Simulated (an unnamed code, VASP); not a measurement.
## Ca: VASP beside the unnamed code

```xyz
2
Lattice="3.4025 0.0000 0.0000 -1.7013 2.9467 0.0000 0.0000 0.0000 6.6597" Properties=species:S:1:pos:R:3 pbc="T T T"
Ca    0.0000    1.9644    1.6649
Ca    1.7013    0.9822    4.9948
```

Alike in both runs: task relaxation of cell and atoms; functional r2SCAN; k mesh 12 × 12 × 6; occupations gaussian, width 0.1 eV; no spin polarisation.

```csv
,VASP,unnamed code
version,VASP 6.6.1,unnamed code
potentials or method,"VASP PAW PBE potentials, release 64 (Ca_sv)","scalar-relativistic, plane waves, PAW"
plane-wave cutoff (eV),600,500
valence electrons in the cell,20,20
```

```tsv
	VASP	unnamed code	unnamed code less VASP
gap on the k mesh at the Fermi level, each at its own relaxed structure (eV)	none	none	-
relaxed volume (Å³/atom)	43.60	43.40	-0.198
relaxed length of the cell vector where the two differ most in proportion (Å)	3.944	3.938	-0.0061
```

VASP's potentials were made for PBE, not for r2SCAN. A gap of «none» marks a metal or a gap that the smearing closes.

Noted on VASP's run: the volume moved by over 15 %.

How long it took:

|  | VASP | unnamed code |
| --- | --- | --- |
| wall time | not given | 73 s |
| run on | 1 core | 1 thread |
| processor | Intel Xeon 8259CL | Arm Neoverse V2 |
| launch command | `mpirun -np 1 vasp_std > vasp.out` | `dft run input.yaml --threads 1 --pin off --max-ram 2560MiB --backend cpu --events-out ev --progress --plain --runs-dir out` |

Each time is that of a single run on a host shared with other jobs, which can slow it. The unnamed code's time covers its whole relaxation, of 7 steps. The unnamed code was a development build. These times show the scale of the cost.
